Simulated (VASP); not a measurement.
# CsCl (Fm-3m) in VASP: further runs

CsCl is run at these levels: LDA; tasks: electric field gradients.

Program: VASP 6.6.1. These are calculated values, not measurements. Logs are shortened: lines on timing, memory, paths and dates and some standing lists are left out, and cuts for length are marked.

## Step 1: The cell of the first run

It takes space group Fm-3m (No. 225, cubic). The conventional cell has a = 7.066 Å, b = 7.066 Å, c = 7.066 Å, α = 90.00°, β = 90.00°, γ = 90.00°. Within 4.6 Å of Cs (site symmetry m-3m) lie 6 Cl at 3.53 Å. Cl (site symmetry m-3m) has 6 Cs at 3.53 Å within 4.6 Å.

## Step 2: Electric field gradients, LDA (44.11 Å³/atom)

Contents of INCAR:

```
SYSTEM = CsCl
ALGO = Normal
EDIFF = 1E-8
ENCUT = 400
GGA_COMPAT = .FALSE.
ISIF = 2
ISMEAR = -1
LASPH = .TRUE.
LCHARG = .FALSE.
LEFG = .TRUE.
LREAL = .FALSE.
LWAVE = .FALSE.
NBANDS = 15
NELM = 120
PREC = Accurate
SIGMA = 0.02
```

Contents of KPOINTS:

```
k-points
0
G
  6 6 6
  0 0 0
```

Contents of POSCAR:

```
CsCl
1.0
    0.0000000000      3.5332457106      3.5332457106
    3.5332457106      0.0000000000      3.5332457106
    3.5332457106      3.5332457106      0.0000000000
Cs Cl
1 1
Direct
    0.0000000000      0.0000000000      0.0000000000
    0.5000000000      0.5000000000      0.5000000000
```

Potentials or basis: VASP PAW LDA potentials, release 64 (Cs_sv, Cl).

Launch:

```
$ cat potpaw_LDA.64/Cs_sv/POTCAR potpaw_LDA.64/Cl/POTCAR > POTCAR
$ mpirun -np 1 vasp_std > vasp.out
```

OUTCAR:

```text
SYSTEM = CsCl
   EDIFF = 1E-8
   ENCUT = 400
   ISIF = 2
   ISMEAR = -1
   LASPH = .TRUE.
   LREAL = .FALSE.
   NELM = 120
   PREC = Accurate

 ion  position               nearest neighbor table
   1  0.000  0.000  0.000-
   2  0.500  0.500  0.500-

  LATTYP: Found a face centered cubic cell.
 ALAT       =     7.0664914212

  Lattice vectors:

 A1 = (   0.0000000000,   3.5332457106,   3.5332457106)
 A2 = (   3.5332457106,   0.0000000000,   3.5332457106)
 A3 = (   3.5332457106,   3.5332457106,   0.0000000000)

Analysis of symmetry for initial positions (statically):
=====================================================================
 Subroutine PRICEL returns:
 Original cell was already a primitive cell.

 Routine SETGRP: Setting up the symmetry group for a
 face centered cubic supercell.

 Subroutine GETGRP returns: Found 48 space group operations
 (whereof 48 operations were pure point group operations)
 out of a pool of 48 trial point group operations.

The static configuration has the point symmetry O_h .

Analysis of symmetry for dynamics (positions and initial velocities):
=====================================================================
 Subroutine PRICEL returns:
 Original cell was already a primitive cell.

 Routine SETGRP: Setting up the symmetry group for a
 face centered cubic supercell.

 Subroutine GETGRP returns: Found 48 space group operations
 (whereof 48 operations were pure point group operations)
 out of a pool of 48 trial point group operations.

The dynamic configuration has the point symmetry O_h .

 Subroutine INISYM returns: Found 48 space group operations
 (whereof 48 operations are pure point group operations),
 and found     1 'primitive' translations

----------------------------------------------------------------------------------------

                                     Primitive cell

  volume of cell :      88.2168

  direct lattice vectors                    reciprocal lattice vectors
     0.000000000  3.533245711  3.533245711    -0.141512943  0.141512943  0.141512943
     3.533245711  0.000000000  3.533245711     0.141512943 -0.141512943  0.141512943
     3.533245711  3.533245711  0.000000000     0.141512943  0.141512943 -0.141512943

  length of vectors
     4.996764003  4.996764003  4.996764003     0.245107608  0.245107608  0.245107608

  position of ions in fractional coordinates (direct lattice)
     0.000000000  0.000000000  0.000000000
     0.500000000  0.500000000  0.500000000

  ion indices of the primitive-cell ions
   primitive index   ion index
                 1           1
                 2           2

----------------------------------------------------------------------------------------

 KPOINTS: k-points

Automatic generation of k-mesh.
 Grid dimensions read from file:
 generate k-points for:    6    6    6

 Generating k-lattice:

  Cartesian coordinates                     Fractional coordinates (reciprocal lattice)
    -0.023585491  0.023585491  0.023585491     0.166666667  0.000000000  0.000000000
     0.023585491 -0.023585491  0.023585491     0.000000000  0.166666667  0.000000000
     0.023585491  0.023585491 -0.023585491     0.000000000  0.000000000  0.166666667

  Length of vectors
     0.040851268  0.040851268  0.040851268

  Shift w.r.t. Gamma in fractional coordinates (k-lattice)
     0.000000000  0.000000000  0.000000000

 Subroutine IBZKPT returns following result:
 ===========================================

 Found     16 irreducible k-points:

 Following reciprocal coordinates:
            Coordinates               Weight
  0.000000  0.000000  0.000000      1.000000
  0.166667  0.000000  0.000000      8.000000
  0.333333  0.000000  0.000000      8.000000
  0.500000  0.000000  0.000000      4.000000
  0.166667  0.166667  0.000000      6.000000
  0.333333  0.166667  0.000000     24.000000
[... 8 lines left out ...]
 -0.333333  0.333333  0.166667     24.000000
 -0.333333  0.500000  0.166667     12.000000
   k-points           NKPTS =     16   k-points in BZ     NKDIM =     16   number of bands    NBANDS=     15
   number of dos      NEDOS =    301   number of ions     NIONS =      2
   total plane-waves  NPLWV =  46656
   dimension x,y,z NGX =    36 NGY =   36 NGZ =   36
   dimension x,y,z NGXF=    72 NGYF=   72 NGZF=   72
   ions per type =               1   1
   NGX,Y,Z   is equivalent  to a cutoff of  11.98, 11.98, 11.98 a.u.
   NGXF,Y,Z  is equivalent  to a cutoff of  23.95, 23.95, 23.95 a.u.
 SYSTEM =  CsCl
   PREC   = accura    normal or accurate (medium, high low for compatibility)
   ISTART =      0    job   : 0-new  1-cont  2-samecut
   ICHARG =      2    charge: 1-file 2-atom 10-const
   ISPIN  =      1    spin polarized calculation?
   LNONCOLLINEAR =      F non collinear calculations
   LSORBIT =      F    spin-orbit coupling
   LASPH  =      T    aspherical Exc in radial PAW
   ENCUT  =  400.0 eV  29.40 Ry    5.42 a.u.   8.15  8.15  8.15*2*pi/ulx,y,z
   NELM   =    120;   NELMIN=  2; NELMDL= -5     # of ELM steps
   EDIFF  = 0.1E-07   stopping-criterion for ELM
   LREAL  =      F    real-space projection
   EDIFFG = 0.1E-06   stopping-criterion for IOM
   NSW    =      0    number of steps for IOM
   IBRION =     -1    ionic relax: 0-MD 1-quasi-New 2-CG
   NFREE  =      0    steps in history (QN), initial steepest desc. (CG)
   ISIF   =      2    stress and relaxation
   ISYM   =      2    0-nonsym 1-usesym 2-fastsym
   POTIM  = 0.5000    time-step for ionic-motion
   TEBEG  =    0.0;   TEEND  =   0.0 temperature during run
   PSTRESS=    0.0 pullay stress
   NELECT =      16.0000    total number of electrons
   NUPDOWN=      -1.0000    fix difference up-down
   EMIN   =  10.00;   EMAX   =-10.00  energy-range for DOS
   EFERMI =   0.00;   METHOD = LEGACY
   ISMEAR =    -1;   SIGMA  =   0.02  broadening in eV -4-tet -1-fermi 0-gaus
   EFERMI_NEDOS =   21; number of points for ismear=-14 and -15
   IALGO  =     38    algorithm
   IMIX   =      4    mixing-type and parameters
     AMIX     =   0.40;   BMIX     =  1.00
     AMIX_MAG =   1.60;   BMIX_MAG =  1.00
  volume/ion in A,a.u.               =      44.11       297.66
  Fermi-wavevector in a.u.,A,eV,Ry     =   0.926683  1.751176 11.683875  0.858741
  Thomas-Fermi vector in A             =   2.052671
   LORBIT       =      0    0 simple, 1 ext, 2 COOP (PROOUT), +10 PAW based schemes
   GGA     = CA    functional components
   LHFCALC =     F    Hartree Fock is set to
   AEXX    =    0.0000 exact exchange contribution
   IVDW    =     0    specifies the selected vdW correction
   LEPSILON=     F    determine dielectric tensor
   LRPA    =     F    only Hartree local field effects (RPA)
 non-spin polarized calculation
  energy-cutoff  :      400.00
  volume of cell :       88.22
 maximum number of plane-waves:      1639
 NGX is ok and might be reduce to    36
   NGX = 17   NGY = 17   NGZ = 17

 number of electron      16.0000001 magnetization

 Free energy of the ion-electron system (eV)
  ---------------------------------------------------
  ext. energy  EPLUGINS =         0.00000000
  ---------------------------------------------------
  free energy    TOTEN  =        -7.17792683 eV

  energy without entropy =       -7.17792683  energy(sigma->0) =       -7.17792683

 E-fermi :  -1.4085     XC(G=0):  -7.5362

 val. band max:       -1.8603215990   @ k =   0.5000   0.5000   0.0000
 cond. band min:       2.5675404959   @ k =   0.0000   0.0000   0.0000
 fundamental gap:      4.4278620949
 Fermi energy:        -1.4085161194

 k-point     1 :       0.0000    0.0000    0.0000
  band No.  band energies     occupation
      1     -20.8052      2.00000
      2     -13.6192      2.00000
      3      -7.5223      2.00000
      4      -7.5223      2.00000
      5      -7.5223      2.00000
      6      -1.8702      2.00000
      7      -1.8702      2.00000
      8      -1.8702      2.00000
      9       2.5675      0.00000
     10       4.9205      0.00000
     11       4.9205      0.00000
     12       4.9205      0.00000
     13       5.8646      0.00000
     14       5.8646      0.00000
     15       8.4265      0.00000
[... 253 lines left out ...]
 k-point    16 :      -0.3333    0.5000    0.1667
  band No.  band energies     occupation
      1     -20.7662      2.00000
      2     -13.6330      2.00000
      3      -7.8688      2.00000
      4      -7.7461      2.00000
      5      -7.5866      2.00000
      6      -2.1594      2.00000
      7      -1.8975      2.00000
      8      -1.8854      2.00000
      9       3.9895      0.00000
     10       5.5344      0.00000
     11       5.6744      0.00000
     12       7.1247      0.00000
     13       7.5116      0.00000
     14       8.1845      0.00000
     15       8.9513      0.00000

------------------------ aborting loop because EDIFF is reached ----------------------------------------

  FORCE on cell =-STRESS in cart. coord.  units (eV):
  Direction    XX          YY          ZZ          XY          YZ          ZX
  --------------------------------------------------------------------------------------
  -------------------------------------------------------------------------------------
  Total       -1.0362436     -1.0362436     -1.0362436     -0.0000000     -0.0000000      0.0000000
  in kB      -18.8200569    -18.8200569    -18.8200569     -0.0000000     -0.0000000      0.0000000
  external PRESSURE =     -18.8200569 kB  Pullay stress =       0.0000000 kB

 VOLUME and BASIS-vectors are now :
 -----------------------------------------------------------------------------
  energy-cutoff  :      400.00
  volume of cell :       88.22
      direct lattice vectors                 reciprocal lattice vectors
     0.000000000  3.533245711  3.533245711    -0.141512943  0.141512943  0.141512943
     3.533245711  0.000000000  3.533245711     0.141512943 -0.141512943  0.141512943
     3.533245711  3.533245711  0.000000000     0.141512943  0.141512943 -0.141512943

 POSITION                                       TOTAL-FORCE (eV/Angst)
 -----------------------------------------------------------------------------------
      0.00000      0.00000      0.00000         0.000000      0.000000      0.000000
      3.53325      3.53325      3.53325        -0.000000     -0.000000     -0.000000
 -----------------------------------------------------------------------------------
    total drift:                                0.000000      0.000000      0.000000

  FREE ENERGIE OF THE ION-ELECTRON SYSTEM (eV)
  ---------------------------------------------------
  free  energy   TOTEN  =        -7.1779268317 eV

  energy  without entropy=       -7.1779268317  energy(sigma->0) =       -7.17792683

 Electric field gradients (V/A^2)
---------------------------------------------------------------------
 ion       V_xx      V_yy      V_zz      V_xy      V_xz      V_yz
---------------------------------------------------------------------
   1      -0.000     0.000    -0.000    -0.000    -0.000    -0.000
   2       0.000     0.000    -0.000    -0.001    -0.001    -0.001
---------------------------------------------------------------------

 Electric field gradients after diagonalization (V/A^2)
 (convention: |V_zz| > |V_xx| > |V_yy|)
----------------------------------------------------------------------
 ion       V_xx      V_yy      V_zz     asymmetry (V_yy - V_xx)/ V_zz
----------------------------------------------------------------------
   1       0.000     0.000    -0.001       0.000
   2       0.001     0.001    -0.002       0.000
----------------------------------------------------------------------

           NMR quadrupolar parameters

 Cq : quadrupolar parameter    Cq=e*Q*V_zz/h
 eta: asymmetry parameters     (V_yy - V_xx)/ V_zz
 Q  : nuclear electric quadrupole moment in mb (millibarn)
----------------------------------------------------------------------
 ion       Cq(MHz)       eta       Q (mb)
----------------------------------------------------------------------
   1      -0.000       0.000       1.000
   2      -0.000       0.000       1.000
----------------------------------------------------------------------
```

It took 15 s on 1 thread of Intel Xeon Platinum 8259CL at 2.50GHz (Skylake/Cascade Lake), shared host; peak memory 0.17 GiB.

Results:

- Free energy: -7.1779 eV
- Pressure: -1.9 GPa
- Band gap on the k mesh: 4.43 eV (least direct gap 4.44 eV)
- Largest electric field gradient by atom: zero within the noise of the run

Levels at points of the mesh, in eV from the valence-band top:
```csv
k point,band 5,band 6,band 7,band 8,band 9,band 10,band 11,band 12
"(0.00, 0.00, 0.00)",-5.66,-0.01,-0.01,-0.01,4.43,6.78,6.78,6.78
"(0.50, 0.00, 0.00)",-5.68,-0.66,-0.35,-0.35,6.59,7.32,8.45,8.45
"(0.50, 0.50, 0.00)",-5.82,-0.03,0.00,0.00,5.22,6.97,8.64,8.75
```

Caveat: spin-orbit coupling is left out, which moves the levels of the heavy elements.

## Step 3: Electric field gradients, LDA (44.11 Å³/atom)

Contents of INCAR:

```
PREC = Accurate ; ENCUT = 400
EDIFF = 1E-8 ; ISMEAR = -1
SIGMA = 0.02 ; LREAL = False
LASPH = True ; NELM = 120
ALGO = Normal ; ISIF = 2
LWAVE = False ; LCHARG = False
LEFG = True ; NBANDS = 15
GGA_COMPAT = False
```

Contents of KPOINTS:

```
regular mesh
0
Gamma
  6 6 6
```

POSCAR is that of step 2.

Potentials or basis: VASP PAW LDA potentials, release 64 (Cs_sv, Cl).

Launch:

```
$ cat potpaw_LDA.64/Cs_sv/POTCAR potpaw_LDA.64/Cl/POTCAR > POTCAR
$ mpirun -np 1 vasp_std > vasp.out
```

OUTCAR:

```text
PREC = Accurate
   ENCUT = 400
   EDIFF = 1E-8
   ISMEAR = -1
   LREAL = False
   LASPH = True
   NELM = 120
   ISIF = 2

 ion  position               nearest neighbor table
   1  0.000  0.000  0.000-
   2  0.500  0.500  0.500-

  LATTYP: Found a face centered cubic cell.
 ALAT       =     7.0664914212

  Lattice vectors:

 A1 = (   0.0000000000,   3.5332457106,   3.5332457106)
 A2 = (   3.5332457106,   0.0000000000,   3.5332457106)
 A3 = (   3.5332457106,   3.5332457106,   0.0000000000)

Analysis of symmetry for initial positions (statically):
[... 488 lines left out ...]

  energy  without entropy=       -7.1779268317  energy(sigma->0) =       -7.17792683

 Electric field gradients (V/A^2)
---------------------------------------------------------------------
 ion       V_xx      V_yy      V_zz      V_xy      V_xz      V_yz
---------------------------------------------------------------------
   1      -0.000     0.000    -0.000    -0.000    -0.000    -0.000
   2       0.000     0.000    -0.000    -0.001    -0.001    -0.001
---------------------------------------------------------------------

 Electric field gradients after diagonalization (V/A^2)
 (convention: |V_zz| > |V_xx| > |V_yy|)
----------------------------------------------------------------------
 ion       V_xx      V_yy      V_zz     asymmetry (V_yy - V_xx)/ V_zz
----------------------------------------------------------------------
   1       0.000     0.000    -0.001       0.000
   2       0.001     0.001    -0.002       0.000
----------------------------------------------------------------------

           NMR quadrupolar parameters

 Cq : quadrupolar parameter    Cq=e*Q*V_zz/h
 eta: asymmetry parameters     (V_yy - V_xx)/ V_zz
 Q  : nuclear electric quadrupole moment in mb (millibarn)
----------------------------------------------------------------------
 ion       Cq(MHz)       eta       Q (mb)
----------------------------------------------------------------------
   1      -0.000       0.000       1.000
   2      -0.000       0.000       1.000
----------------------------------------------------------------------
```

Run time: 16 s. Hardware: 1 thread of Intel Xeon Platinum 8259CL at 2.50GHz (Skylake/Cascade Lake), shared host; peak memory 0.17 GiB.

Results:

```
Free energy                             : -7.1779 eV
Pressure                                : -1.9 GPa
Band gap on the k mesh                  : 4.43 eV (least direct gap 4.44 eV)
Largest electric field gradient by atom : zero within the noise of the run
```

Caveat: spin-orbit coupling is left out, which moves the levels of the heavy elements.

(Part 1 of 2 ends here.)
